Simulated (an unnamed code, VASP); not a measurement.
**Li2H: VASP beside the unnamed code**

INCAR

```
SYSTEM = Li2H
PREC = Accurate ; ENCUT = 600
EDIFF = 1E-6 ; ISMEAR = 0
SIGMA = 0.1 ; LREAL = .False.
LASPH = .True. ; NELM = 80
ALGO = Normal ; ISIF = 3
LWAVE = .False. ; LCHARG = .False.
GGA = PE ; IBRION = 2
NSW = 90 ; EDIFFG = -0.04
```

Contents of KPOINTS:

```
Automatic mesh
0
Gamma
  6 6 4
  0 0 0
```

The input POSCAR:

```
Li2H
1.0
    1.2987583700     -4.5970081200      0.0000000000
    1.2987583700      4.5970081200      0.0000000000
    0.0000000000      0.0000000000      4.1010077000
Li H
4 2
Direct
    0.0691202900      0.9308797100      0.3802274500
    0.9308797100      0.0691202900      0.8802274500
    0.7996466800      0.2003533200      0.1957075300
    0.2003533200      0.7996466800      0.6957075300
    0.4064749600      0.5935250400      0.4990660500
    0.5935250400      0.4064749600      0.9990660500
```

Input for the unnamed code:

```yaml
crystal:
  lattice:
    - [1.29875837, -4.59700812, 0.0]
    - [1.29875837, 4.59700812, 0.0]
    - [0.0, 0.0, 4.1010077]
  atoms:
    - { symbol: Li, position: [0.06912029, 0.93087971, 0.38022745] }
    - { symbol: Li, position: [0.93087971, 0.06912029, 0.88022745] }
    - { symbol: Li, position: [0.79964668, 0.20035332, 0.19570753] }
    - { symbol: Li, position: [0.20035332, 0.79964668, 0.69570753] }
    - { symbol: H, position: [0.40647496, 0.59352504, 0.49906605] }
    - { symbol: H, position: [0.59352504, 0.40647496, 0.99906605] }
basis:
  ecutwfc: 420
kpoints:
  mp_grid: { grid: [6, 6, 4] }
hamiltonian:
  xc: pbe
scf:
  occupations: { method: gaussian, width: 0.1 }
  lower_state_search: "off"
output:
  forces: true
  stress: true
  eigenvalues: true
relax:
  adjacent_minimum: "off"
  f_tol: 0.04
  max_steps: 70
  cell: { stress_tol: 0.4 }
```

Change from the starting cell: species swapped into the MoP2 type (Cmc2_1, No. 36).

Alike in both runs: task relaxation of cell and atoms; functional PBE; k mesh 6 × 6 × 4; occupations gaussian, width 0.1 eV; no spin polarisation.

|  | VASP | unnamed code |
| --- | --- | --- |
| version | VASP 6.6.1 | unnamed code |
| potentials or method | VASP PAW PBE potentials, release 64 (Li_sv, H), cutoff 600 eV | scalar-relativistic, plane waves, PAW |
| valence electrons in the cell | 14 | 14 |

VASP gave:

| Quantity | Value |
| --- | --- |
| gap on the k mesh at the Fermi level, each at its own relaxed structure (eV) | none |
| relaxed volume (Å³/atom) | 11.34 |
| relaxed length of the cell vector where the two differ most in proportion (Å) | 5.631 |

What did the unnamed code give for the same quantities?

gap on the k mesh at the Fermi level, each at its own relaxed structure (eV): none; relaxed volume (Å³/atom): 11.92; relaxed length of the cell vector where the two differ most in proportion (Å): 5.765.

A gap of «none» marks a metal or a gap that the smearing closes. One of these differences is far larger than is usual between the two programs; its cause wasn't traced.

The k mesh is coarse, so the values compare programs but aren't converged. Noted on VASP's run: the cutoff is under 1.25 times that of the potentials, so the pressure is a little rough; the volume moved by over 15 %.

Cost of the runs:

|  | VASP | unnamed code |
| --- | --- | --- |
| wall time | not given | 16 s |
| run on | 1 core | 1 thread |
| processor | Intel Xeon Platinum 8259CL (Skylake/Cascade Lake) | Intel Xeon 6975P-C (Granite Rapids) |
| launch command | `mpirun -np 1 vasp_std > vasp.out` | `dft run input.yaml --threads 1 --pin off --max-ram 2048MiB --backend cpu --events-out ev --progress --plain --runs-dir out` |

Each time is that of a single run on a host shared with other jobs, which can slow it. The unnamed code's time covers its whole relaxation, of 11 steps. The unnamed code was a development build. These times show the scale of the cost.
